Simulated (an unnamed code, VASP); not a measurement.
# LiSnF3: VASP beside the unnamed code

```xyz
5
Lattice="2.9090 1.6795 2.4987 -2.9090 1.6795 2.4987 0.0000 -3.3590 2.4987" Properties=species:S:1:pos:R:3 pbc="T T T"
Li    0.0000    0.0000    7.3290
Sn    0.0000    0.0000    3.0136
F    -1.3758    0.7943    1.5618
F     0.0000   -1.5887    1.5618
F     1.3758    0.7943    1.5618
```

Alike in both runs: task single point; functional PBEsol; k mesh 6 × 6 × 6; occupations gaussian, width 0.02 eV; no spin polarisation.

```csv
,VASP,unnamed code
version,VASP 6.6.1,unnamed code
potentials or method,"VASP PAW PBE potentials, release 64 (Li_sv, Sn_d, F_h)","scalar-relativistic, plane waves, PAW"
plane-wave cutoff (eV),1350,420
valence electrons in the cell,38,38
```

```csv
,VASP,unnamed code,unnamed code less VASP
gap on the k mesh at the Fermi level (eV),3.79,3.81,+0.017
least direct gap on the mesh (eV),4.05,4.07,+0.015
pressure (GPa),-3.0,-2.9,+0.15
"traceless stress, the component that is largest in VASP (GPa)",-0.01,-0.08,-0.067
rms of the force components (eV/Å),0.104,0.132,+0.0281
```

VASP's potentials were made for PBE, not for PBEsol. Atom by atom the forces differ by 0.029 eV/Å (rms over components). With one functional, cell and mesh, what is left measures potentials, basis and numerics.

How long it took:

- unnamed code: 47 s of wall time on 1 thread of an Intel Xeon 6975P-C (Granite Rapids), started by `dft run input.yaml --threads 1 --pin off --max-ram 2048MiB --backend cpu --events-out ev --progress --plain --runs-dir out`.

Each run was timed once on a shared host, so it is rough. A time includes anything else that the run computed. The unnamed code was a development build. These times show the scale of the cost.
